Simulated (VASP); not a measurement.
The system is TaN.

```xyz
12
Lattice="3.1522 0.0000 0.0000 -1.5761 2.7299 0.0000 0.0000 0.0000 18.3129" Properties=species:S:1:pos:R:3 pbc="T T T"
Ta    0.0000    0.0000    0.0000
Ta    0.0000    1.8199    3.0521
Ta    1.5761    0.9100    6.1043
Ta    0.0000    1.8199    9.1564
Ta    1.5761    0.9100   12.2086
Ta    0.0000    1.8199   15.2607
N     0.0000    0.0000    2.2891
N     0.0000    1.8199    5.3413
N     1.5761    0.9100    8.3934
N     0.0000    1.8199   11.4456
N     1.5761    0.9100   14.4977
N     0.0000    1.8199   17.5499
```

* Program: VASP 6.6.1
* Task: relaxation of cell and atoms
* Functional: PBE
* Potentials or basis: VASP PAW PBE potentials, release 64 (Ta_pv, N)
* Cutoff: 600 eV
* k mesh: 18 × 18 × 3
* Occupations: gaussian, width 0.1 eV
* Spin: no spin polarisation

At the start: pressure 14.6 GPa; volume 13.13 Å³/atom.

Problem. Where does the relaxation end?

Solution. Over 27 steps the energy falls by 277.3 meV/atom and the volume is 13.18 Å³/atom (+0.4 %); space group P3m1 (No. 156, to 0.1 Å) before and after.

Step by step:
```
step  energy change (eV)  largest force (eV/Å)  pressure (GPa)  volume (Å³)
   1              0.0000                3.5759           14.58       157.59
   2             -0.0902                2.1250          -21.60       185.46
   3             -2.2522                1.3084          -13.84       170.92
   4             -0.3662                6.4928           23.48       152.91
   5             -2.9222                0.3646           -4.11       163.44
   6             -2.9233                0.3370           -3.81       163.26
   7             -3.0882                0.7902            3.61       157.53
   8             -3.0950                0.7091            2.30       158.43
   9             -3.2543                0.4147            0.43       158.81
  10             -3.2964                0.4413           -0.86       159.03
  11             -3.2971                0.4428           -1.03       159.05
  12             -3.2909                0.5631            2.01       157.38
  13             -3.3103                0.2552            0.31       158.28
  14             -3.3185                0.1795           -0.10       158.45
  15             -3.3233                0.1863           -0.65       158.69
  16             -3.3269                0.0668            0.23       158.00
  17             -3.3269                0.0588            0.12       158.09
  18             -3.3273                0.0300            0.00       158.16
  19             -3.3273                0.0334           -0.03       158.18
  20             -3.3274                0.0280            0.01       158.16
  21             -3.3275                0.0361            0.06       158.15
  22             -3.3276                0.0220            0.01       158.17
  23             -3.3276                0.0258           -0.07       158.21
  24             -3.3276                0.0194           -0.05       158.20
  25             -3.3276                0.0149           -0.01       158.18
  26             -3.3276                0.0132            0.03       158.15
  27             -3.3276                0.0064            0.01       158.17
```

Final structure:
```xyz
12
Lattice="3.1590 0.0000 0.0000 -1.5795 2.7358 0.0000 0.0000 0.0000 18.3013" Properties=species:S:1:pos:R:3 pbc="T T T"
Ta    0.0000    0.0000    0.1507
Ta    0.0000    1.8239    3.1944
Ta    1.5795    0.9119    6.2570
Ta    0.0000    1.8239    9.3116
Ta    1.5795    0.9119   12.3504
Ta    0.0000    1.8239   15.3969
N     0.0000    0.0000    2.1454
N     0.0000    1.8239    5.1757
N     1.5795    0.9119    8.2359
N     0.0000    1.8239   11.2911
N     1.5795    0.9119   14.3469
N     0.0000    1.8239   17.3766
```

The PBE cell relaxation behind this (12 atoms in its input) took 2.5 h on 4 MPI ranks of Intel Xeon Platinum 8488C (Sapphire Rapids). Launch command: `mpirun -np 4 vasp_std > vasp.out`. The host was shared with other jobs.
